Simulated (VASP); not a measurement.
# AlB17N17 (a cell with a defect) in VASP: notebook, part 2 of 2

VASP 6.6.1. The steps go on from the part before.

## 3. Single point, PBE

File INCAR:

```
SYSTEM = AlB17N17
ALGO     = Normal         ! electronic algorithm
EDIFF    = 1E-6           ! SCF threshold, eV
ENCUT    = 520            ! plane-wave cutoff, eV
GGA      = PE             ! functional
GGA_COMPAT= .FALSE.      
ISIF     = 2              ! what is computed and relaxed
ISMEAR   = -1             ! smearing method
LASPH    = .TRUE.         ! aspherical terms in the spheres
LCHARG   = .FALSE.        ! write CHGCAR
LREAL    = Auto         
LWAVE    = .FALSE.        ! write WAVECAR
NBANDS   = 92             ! bands
NELECT   = 136.0        
NELM     = 120            ! most SCF steps
PREC     = Accurate       ! precision mode
SIGMA    = 0.01           ! smearing width, eV
```

File KPOINTS:

```
Automatic mesh
0
Gamma
  1 1 1
  0.25 0.25 0.25
```

File POSCAR:

```
AlB17N17
1.0
    7.4650312800      0.0000000000      0.0000000000
   -3.7325156400      6.4649067300      0.0000000000
    0.0000000000      0.0000000000      6.4954828800
B N Al
17 17 1
Direct
    0.1375677372      0.2307658966      0.2535496153
    0.1919871014      0.1119175913      0.7509076744
    0.1387263255      0.5643148088      0.2474931544
    0.1920884515      0.4484783800      0.7447353269
    0.1384465106      0.8965607634      0.2543258901
    0.1943552806      0.7813313615      0.7757570788
    0.4709718166      0.2276011032      0.2696707568
    0.5252763378      0.1124518811      0.7733059002
    0.4695007311      0.5663450587      0.2675846343
    0.4714141366      0.8974068742      0.2478280590
    0.5234968181      0.7807307650      0.7626390722
    0.8044334495      0.2301552328      0.2517709165
    0.8603177074      0.1135221926      0.7624142868
    0.8085949286      0.5662890181      0.2691157042
    0.8643024508      0.4522739156      0.7588300684
    0.8041607447      0.8975502978      0.2552196361
    0.8619352730      0.7782059110      0.7569256394
    0.0823071004      0.2243915314      0.7506676423
    0.2490827321      0.1200773389      0.2588594337
    0.0809648357      0.5596118693      0.7665831055
    0.2485117618      0.4528585790      0.2500464405
    0.0794008810      0.8880100770      0.7670425202
    0.2483257349      0.7864496492      0.2492675058
    0.5821306961      0.1208154499      0.2513439736
    0.4103169436      0.5678867922      0.7079555860
    0.5829020643      0.4542932063      0.3120040923
    0.4164772159      0.8913350167      0.7934908161
    0.5819693909      0.7869989862      0.2544373851
    0.7494837651      0.2296467355      0.7638128414
    0.9153000999      0.1201806137      0.2508700960
    0.4125334068      0.2135016136      0.7296319848
    0.9152018193      0.4535098993      0.2535647694
    0.7479214149      0.8845834270      0.7648737595
    0.9150794654      0.7865696459      0.2590068358
    0.5767803906      0.4693430051      0.6220436121
```

Potentials or basis: VASP PAW PBE potentials, release 64 (B, N, Al).

The run is started by

```bash
cat potpaw_PBE.64/B/POTCAR potpaw_PBE.64/N/POTCAR potpaw_PBE.64/Al/POTCAR > POTCAR
mpirun -np 1 vasp_std > vasp.out
```

OUTCAR:

```text
SYSTEM = AlB17N17
   EDIFF = 1E-6
   ENCUT = 520
   GGA = PE
   ISIF = 2
   ISMEAR = -1
   LASPH = .TRUE.
   LREAL = Auto
   NELECT = 136.0
   NELM = 120
   PREC = Accurate

 ion  position               nearest neighbor table
   1  0.138  0.231  0.254-  21 1.44  19 1.44  30 1.44
   2  0.192  0.112  0.751-  31 1.43  18 1.44  22 1.45
   3  0.139  0.564  0.247-  21 1.43  23 1.44  32 1.45
   4  0.192  0.448  0.745-  25 1.43  20 1.44  18 1.45
   5  0.138  0.897  0.254-  23 1.42  34 1.44  19 1.45
   6  0.194  0.781  0.776-  22 1.43  20 1.43  27 1.44
   7  0.471  0.228  0.270-  24 1.41  19 1.44  26 1.49
   8  0.525  0.112  0.773-  31 1.41  27 1.44  29 1.45  35 2.68
   9  0.470  0.566  0.268-  28 1.43  21 1.43  26 1.49  35 2.65
  10  0.471  0.897  0.248-  28 1.43  23 1.44  24 1.44
  11  0.523  0.781  0.763-  27 1.42  25 1.42  33 1.45  35 2.71
  12  0.804  0.230  0.252-  30 1.43  24 1.44  32 1.44
  13  0.860  0.114  0.762-  18 1.44  29 1.47  33 1.48
  14  0.809  0.566  0.269-  32 1.42  34 1.43  26 1.49  35 2.74
  15  0.864  0.452  0.759-  20 1.40  29 1.44  35 2.38
  16  0.804  0.898  0.255-  34 1.43  28 1.44  30 1.44
  17  0.862  0.778  0.757-  22 1.41  33 1.43  35 2.39
  18  0.082  0.224  0.751-   2 1.44  13 1.44   4 1.45
  19  0.249  0.120  0.259-   7 1.44   1 1.44   5 1.45
  20  0.081  0.560  0.767-  15 1.40   6 1.43   4 1.44
  21  0.249  0.453  0.250-   3 1.43   9 1.43   1 1.44
  22  0.079  0.888  0.767-  17 1.41   6 1.43   2 1.45
  23  0.248  0.786  0.249-   5 1.42   3 1.44  10 1.44
  24  0.582  0.121  0.251-   7 1.41  12 1.44  10 1.44
  25  0.410  0.568  0.708-  11 1.42   4 1.43  35 1.82
  26  0.583  0.454  0.312-  14 1.49   9 1.49   7 1.49  35 2.02
  27  0.416  0.891  0.793-  11 1.42   8 1.44   6 1.44
  28  0.582  0.787  0.254-   9 1.43  10 1.43  16 1.44
  29  0.749  0.230  0.764-  15 1.44   8 1.45  13 1.47
  30  0.915  0.120  0.251-  12 1.43   1 1.44  16 1.44
  31  0.413  0.214  0.730-   8 1.41   2 1.43  35 1.82
  32  0.915  0.454  0.254-  14 1.42  12 1.44   3 1.45
  33  0.748  0.885  0.765-  17 1.43  11 1.45  13 1.48
  34  0.915  0.787  0.259-  14 1.43  16 1.43   5 1.44
  35  0.577  0.469  0.622-  31 1.82  25 1.82  26 2.02  15 2.38  17 2.39   9 2.65   8 2.68  11 2.71
                            14 2.74

  LATTYP: Found a hexagonal cell.
 ALAT       =     7.4650312800
 C/A-ratio  =     0.8701213212

  Lattice vectors:

 A1 = (   7.4650312800,   0.0000000000,   0.0000000000)
 A2 = (  -3.7325156400,   6.4649067300,   0.0000000000)
 A3 = (   0.0000000000,   0.0000000000,   6.4954828800)

Analysis of symmetry for initial positions (statically):
=====================================================================
 Subroutine PRICEL returns:
 Original cell was already a primitive cell.

 Routine SETGRP: Setting up the symmetry group for a
 hexagonal supercell.

 Subroutine GETGRP returns: Found  1 space group operations
 (whereof  1 operations were pure point group operations)
 out of a pool of 24 trial point group operations.

The static configuration has the point symmetry C_1 .

Analysis of symmetry for dynamics (positions and initial velocities):
=====================================================================
 Subroutine PRICEL returns:
 Original cell was already a primitive cell.

 Routine SETGRP: Setting up the symmetry group for a
 hexagonal supercell.

 Subroutine GETGRP returns: Found  1 space group operations
 (whereof  1 operations were pure point group operations)
 out of a pool of 24 trial point group operations.

[... 126 lines left out ...]
 -0.250000 -0.250000  0.250000      2.000000
  0.250000  0.500000  0.250000      2.000000
  0.500000 -0.250000  0.250000      2.000000
   k-points           NKPTS =      6   k-points in BZ     NKDIM =      6   number of bands    NBANDS=     92
   number of dos      NEDOS =    301   number of ions     NIONS =     35
   total plane-waves  NPLWV = 150528
   dimension x,y,z NGX =    56 NGY =   56 NGZ =   48
   dimension x,y,z NGXF=   112 NGYF=  112 NGZF=   96
   ions per type =              17  17   1
   NGX,Y,Z   is equivalent  to a cutoff of  12.47, 12.47, 12.29 a.u.
   NGXF,Y,Z  is equivalent  to a cutoff of  24.94, 24.94, 24.57 a.u.
 SYSTEM =  AlB17N17
   PREC   = accura    normal or accurate (medium, high low for compatibility)
   ISTART =      0    job   : 0-new  1-cont  2-samecut
   ICHARG =      2    charge: 1-file 2-atom 10-const
   ISPIN  =      1    spin polarized calculation?
   LNONCOLLINEAR =      F non collinear calculations
   LSORBIT =      F    spin-orbit coupling
   LASPH  =      T    aspherical Exc in radial PAW
   ENCUT  =  520.0 eV  38.22 Ry    6.18 a.u.  13.88 13.88 12.08*2*pi/ulx,y,z
   NELM   =    120;   NELMIN=  2; NELMDL= -5     # of ELM steps
   EDIFF  = 0.1E-05   stopping-criterion for ELM
   LREAL  =      T    real-space projection
   EDIFFG = 0.1E-04   stopping-criterion for IOM
   NSW    =      0    number of steps for IOM
   IBRION =     -1    ionic relax: 0-MD 1-quasi-New 2-CG
   NFREE  =      0    steps in history (QN), initial steepest desc. (CG)
   ISIF   =      2    stress and relaxation
   ISYM   =      2    0-nonsym 1-usesym 2-fastsym
   POTIM  = 0.5000    time-step for ionic-motion
   TEBEG  =    0.0;   TEEND  =   0.0 temperature during run
   PSTRESS=    0.0 pullay stress
   NELECT =     136.0000    total number of electrons
   NUPDOWN=      -1.0000    fix difference up-down
   EMIN   =  10.00;   EMAX   =-10.00  energy-range for DOS
   EFERMI =   0.00;   METHOD = LEGACY
   ISMEAR =    -1;   SIGMA  =   0.01  broadening in eV -4-tet -1-fermi 0-gaus
   EFERMI_NEDOS =   21; number of points for ismear=-14 and -15
   IALGO  =     38    algorithm
   IMIX   =      4    mixing-type and parameters
     AMIX     =   0.40;   BMIX     =  1.00
     AMIX_MAG =   1.60;   BMIX_MAG =  1.00
  volume/ion in A,a.u.               =       8.96        60.44
  Fermi-wavevector in a.u.,A,eV,Ry     =   1.239327  2.341989 20.897626  1.535932
  Thomas-Fermi vector in A             =   2.373815
   LORBIT       =      0    0 simple, 1 ext, 2 COOP (PROOUT), +10 PAW based schemes
   GGA     = PE    functional components
   LHFCALC =     F    Hartree Fock is set to
   AEXX    =    0.0000 exact exchange contribution
   IVDW    =     0    specifies the selected vdW correction
   LEPSILON=     F    determine dielectric tensor
   LRPA    =     F    only Hartree local field effects (RPA)
 non-spin polarized calculation
  energy-cutoff  :      520.00
  volume of cell :      313.48
 maximum number of plane-waves:      8452
   NGX = 27   NGY = 27   NGZ = 25

 number of electron     136.0000002 magnetization

 Free energy of the ion-electron system (eV)
  ---------------------------------------------------
  ext. energy  EPLUGINS =         0.00000000
  ---------------------------------------------------
  free energy    TOTEN  =      -307.88435445 eV

  energy without entropy =     -307.88348529  energy(sigma->0) =     -307.88391987

 E-fermi :   2.2574     XC(G=0): -10.0819

 val. band max:        2.2119733300   @ k =   0.5000  -0.2500   0.2500
 cond. band min:       2.2993537862   @ k =   0.2500   0.5000   0.2500
 fundamental gap:      0.0873804562
 Fermi energy:         2.2573971368

 k-point     1 :       0.2500    0.2500    0.2500
  band No.  band energies     occupation
      1     -14.8317      2.00000
      2     -14.5654      2.00000
      3     -14.2948      2.00000
      4     -14.2693      2.00000
      5     -14.0107      2.00000
      6     -13.6719      2.00000
[... 487 lines left out ...]
     79       9.0447      0.00000
     80       9.2856      0.00000
 [bands above 80 left out]

------------------------ aborting loop because EDIFF is reached ----------------------------------------

  FORCE on cell =-STRESS in cart. coord.  units (eV):
  Direction    XX          YY          ZZ          XY          YZ          ZX
  --------------------------------------------------------------------------------------
  -------------------------------------------------------------------------------------
  Total        2.6540739     -3.5463453    -22.0170705      4.1012265     -0.5139141     -0.2876972
  in kB       13.5649521    -18.1253442   -112.5290822     20.9613379     -2.6266111     -1.4704181
  external PRESSURE =     -39.0298248 kB  Pullay stress =       0.0000000 kB

 VOLUME and BASIS-vectors are now :
 -----------------------------------------------------------------------------
  energy-cutoff  :      520.00
  volume of cell :      313.48
      direct lattice vectors                 reciprocal lattice vectors
     7.465031280  0.000000000  0.000000000     0.133957912  0.077340636  0.000000000
    -3.732515640  6.464906730  0.000000000     0.000000000  0.154681273  0.000000000
     0.000000000  0.000000000  6.495482880     0.000000000  0.000000000  0.153953142

 POSITION                                       TOTAL-FORCE (eV/Angst)
 -----------------------------------------------------------------------------------
      0.16561      1.49188      1.64693        -0.197728     -0.099468     -0.011302
      1.01546      0.72354      4.87751        -0.058343     -0.054293      0.052680
     -1.07072      3.64824      1.60759        -0.399754      0.064664      0.036115
     -0.24001      2.89937      4.83742         0.052835     -0.280083     -0.072612
     -2.31292      5.79618      1.65197        -0.373526      0.303547     -0.014588
     -1.46546      5.05123      5.03892        -0.006083     -0.005416      0.024957
[... 27 lines left out ...]
      3.89521      5.08510      1.68237         0.191325     -0.100647     -0.015274
      2.55385      3.03426      4.04047         0.049598     -0.017608     -0.117143
 -----------------------------------------------------------------------------------
    total drift:                                0.001211     -0.000391      0.002132

  FREE ENERGIE OF THE ION-ELECTRON SYSTEM (eV)
  ---------------------------------------------------
  free  energy   TOTEN  =      -307.8843544501 eV

  energy  without entropy=     -307.8834852909  energy(sigma->0) =     -307.88391987
```

Run time: 5.7 min. Hardware: 1 thread of Intel Xeon (Emerald Rapids), shared host; peak memory 0.43 GiB.

What came out:

```
Free energy   : -307.8844 eV
Largest force : 0.482 eV/Å
```

Forces in eV/Å, atoms in the order of the input:
```
B   -0.198 -0.099 -0.011
B   -0.058 -0.054  0.053
B   -0.400  0.065  0.036
B    0.053 -0.280 -0.073
B   -0.374  0.304 -0.015
B   -0.006 -0.005  0.025
B   -0.155  0.055  0.066
B    0.230 -0.248  0.021
B   -0.050  0.316 -0.142
B   -0.046  0.392 -0.004
B    0.261 -0.137 -0.022
B   -0.266  0.164  0.035
B    0.109 -0.174  0.018
B   -0.060  0.055  0.006
B    0.001 -0.216 -0.022
B   -0.192  0.231 -0.006
B    0.231  0.045  0.049
N   -0.163  0.146  0.030
N    0.099 -0.134 -0.030
N   -0.232 -0.008 -0.038
N    0.208 -0.028  0.034
N   -0.006 -0.119 -0.064
N    0.181 -0.228 -0.048
N    0.212 -0.216  0.037
N    0.095  0.087  0.132
N    0.072 -0.047  0.081
N   -0.191  0.306  0.025
N    0.200 -0.300 -0.011
N   -0.112  0.302  0.075
N    0.274 -0.177 -0.012
N   -0.065 -0.017  0.019
N    0.167 -0.061 -0.026
N   -0.060  0.202 -0.084
N    0.191 -0.101 -0.015
Al   0.050 -0.018 -0.117
```

Caveat: the cell carries a net charge on a neutralising background, which shifts energy and pressure; the cell is charged against a uniform background, so pressure and absolute levels hang on convention.
